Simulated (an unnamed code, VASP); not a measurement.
**One calculation of SiGe7, two programs**

```
CELL_PARAMETERS angstrom
4.07763 0.00000 0.00000
0.00000 4.07763 0.00000
0.00000 0.00000 11.27597
ATOMIC_POSITIONS crystal
Si 0.00000 0.00000 0.00000
Ge 0.00000 0.50000 0.88008
Ge 0.50000 0.50000 0.75291
Ge 0.50000 0.00000 0.62647
Ge 0.00000 0.00000 0.50000
Ge 0.50000 0.00000 0.11992
Ge 0.50000 0.50000 0.24709
Ge 0.00000 0.50000 0.37353
```

Alike in both runs: functional PBE; k mesh 4 × 4 × 2; occupations gaussian, width 0.2 eV; no spin polarisation.

The unnamed code relaxed the structure, and its values are those at the end. VASP's run is a single point on that final structure, the one shown.

|  | VASP | unnamed code |
| --- | --- | --- |
| version | VASP 6.6.1 | unnamed code |
| potentials or method | VASP PAW PBE potentials, release 64 (Si, Ge_d) | scalar-relativistic, plane waves, PAW |
| plane-wave cutoff (eV) | 520 | 420 |
| valence electrons in the cell | 102 | 102 |

The unnamed code gave:

```
gap on the k mesh at the Fermi level (eV) : 0.11
least direct gap on the mesh (eV)         : 0.11
pressure (GPa)                            : 0.1
rms of the force components (eV/Å)        : 0.012
```

Problem. What did VASP give for the same quantities?

Solution. gap on the k mesh at the Fermi level (eV): 0.10; least direct gap on the mesh (eV): 0.10; pressure (GPa): 0.1; rms of the force components (eV/Å): 0.012.

Run times:

|  | unnamed code | VASP |
| --- | --- | --- |
| wall time | 41 s | not given |
| run on | 1 thread | 1 core |
| processor | Intel Xeon Platinum 8259CL (Skylake/Cascade Lake) | AMD EPYC 9R45 (Zen 5) |
| launch command | `dft run input.yaml --threads 1 --pin off --max-ram 2560MiB --backend cpu --events-out ev --progress --plain --runs-dir out` | `mpirun -np 1 vasp_std > vasp.out` |

Each time is that of a single run on a host shared with other jobs, which can slow it. The unnamed code's time covers its whole relaxation, of 4 steps. The unnamed code was a development build.
